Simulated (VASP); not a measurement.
Crystal: Cd.

```
Cd
1.0
     2.37599   -4.02686    0.00000
     2.37599    4.02686    0.00000
     0.00000    0.00000    4.75829
Cd
4
Direct
  0.15250 0.84750 0.07850
  0.65250 0.34750 0.42150
  0.84750 0.15250 0.92150
  0.34750 0.65250 0.57850
```

* Program: VASP 6.6.1
* Task: relaxation of cell and atoms
* Functional: r2SCAN
* Potentials or basis: VASP PAW PBE potentials, release 64 (Cd)
* Cutoff: 600 eV
* k mesh: 4 × 4 × 4
* Occupations: gaussian, width 0.1 eV
* Spin: no spin polarisation

At the start: pressure 9.5 GPa; volume 22.76 Å³/atom.

Task: How do energy, volume and symmetry change on relaxing?

Result: Over 6 steps the energy falls by 114.7 meV/atom and the volume is 26.51 Å³/atom (+16.5 %); space group Cmce (No. 64, to 0.1 Å) before and after.

The path:
```csv
step,energy change (eV),largest force (eV/Å),pressure (GPa),volume (Å³)
1,0.0000,0.8427,9.54,91.05
2,-0.4340,0.0851,-1.24,110.05
3,-0.4511,0.0117,0.04,105.92
4,-0.4512,0.0033,-0.07,106.23
5,-0.4556,0.0037,-0.04,106.16
6,-0.4587,0.0094,0.01,106.05
```

Final structure:
```cif
data_structure
_symmetry_space_group_name_H-M 'P 1'
_symmetry_Int_Tables_number 1
_cell_length_a 4.9564
_cell_length_b 4.9564
_cell_length_c 5.0621
_cell_angle_alpha 90.000
_cell_angle_beta 90.000
_cell_angle_gamma 121.484
_cell_volume 106.05
loop_
_atom_site_label
_atom_site_type_symbol
_atom_site_fract_x
_atom_site_fract_y
_atom_site_fract_z
_atom_site_occupancy
Cd1 Cd 0.15659 0.84341 0.08051 1
Cd2 Cd 0.65659 0.34341 0.41949 1
Cd3 Cd 0.84341 0.15659 0.91949 1
Cd4 Cd 0.34341 0.65659 0.58051 1
```

Caveat: the k points lie up to 0.37 Å⁻¹ apart in the final cell, too coarse for converged energies and pressures of a metal; the volume moved by over 15 % at a fixed basis, so the end points are rough; the PAW data sets were made with another functional, which shifts forces and pressure a little.

The r2SCAN cell relaxation behind this (4 atoms in its input) needed 13 min of wall time on one MPI rank of AMD EPYC 9R45 (Zen 5). Command: `mpirun -np 1 vasp_std > vasp.out`. The host was shared with other jobs.
